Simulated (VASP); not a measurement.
The system is KAl.

```xyz
2
Lattice="3.7159 0.0000 0.0000 0.0000 3.7159 0.0000 0.0000 0.0000 3.7159" Properties=species:S:1:pos:R:3 pbc="T T T"
K     1.8580    1.8580    1.8580
Al    0.0000    0.0000    0.0000
```

The cell was generated, and may not be a known phase.

- Program: VASP 6.6.1
- Task: relaxation of cell and atoms
- Functional: PBE
- Potentials or basis: VASP PAW PBE potentials, release 64 (K_sv, Al)
- Cutoff: 600 eV
- k mesh: 6 × 6 × 6
- Occupations: gaussian, width 0.1 eV
- Spin: no spin polarisation

At the start: pressure 7.9 GPa; volume 25.65 Å³/atom.

Task: How do energy, volume and symmetry change on relaxing?

Result: Over 4 steps the energy falls by 184.7 meV/atom and the volume is 35.31 Å³/atom (+37.6 %); space group Pm-3m (No. 221, to 0.1 Å) before and after.

Step by step:
| step | energy change (eV) | largest force (eV/Å) | pressure (GPa) | volume (Å³) |
| --- | --- | --- | --- | --- |
| 1 | 0.0000 | 0.0000 | 7.88 | 51.31 |
| 2 | -0.3006 | 0.0000 | 2.54 | 61.26 |
| 3 | -0.3642 | 0.0000 | 0.60 | 68.08 |
| 4 | -0.3694 | 0.0000 | 0.05 | 70.62 |

Final structure:
```
K Al
1.0
     4.13343    0.00000    0.00000
     0.00000    4.13343    0.00000
     0.00000    0.00000    4.13343
K Al
1 1
Direct
  0.50000 0.50000 0.50000
  0.00000 0.00000 0.00000
```

Caveat: the volume moved by over 15 % at a fixed basis, so the end points are rough.

Run time: the PBE cell relaxation behind this (2 atoms in its input) needed 43 s (wall time) on one MPI rank of Intel Xeon Platinum 8488C (Sapphire Rapids). Launch command: `mpirun -np 1 vasp_std > vasp.out`. The host was shared with other jobs, which can slow a run.
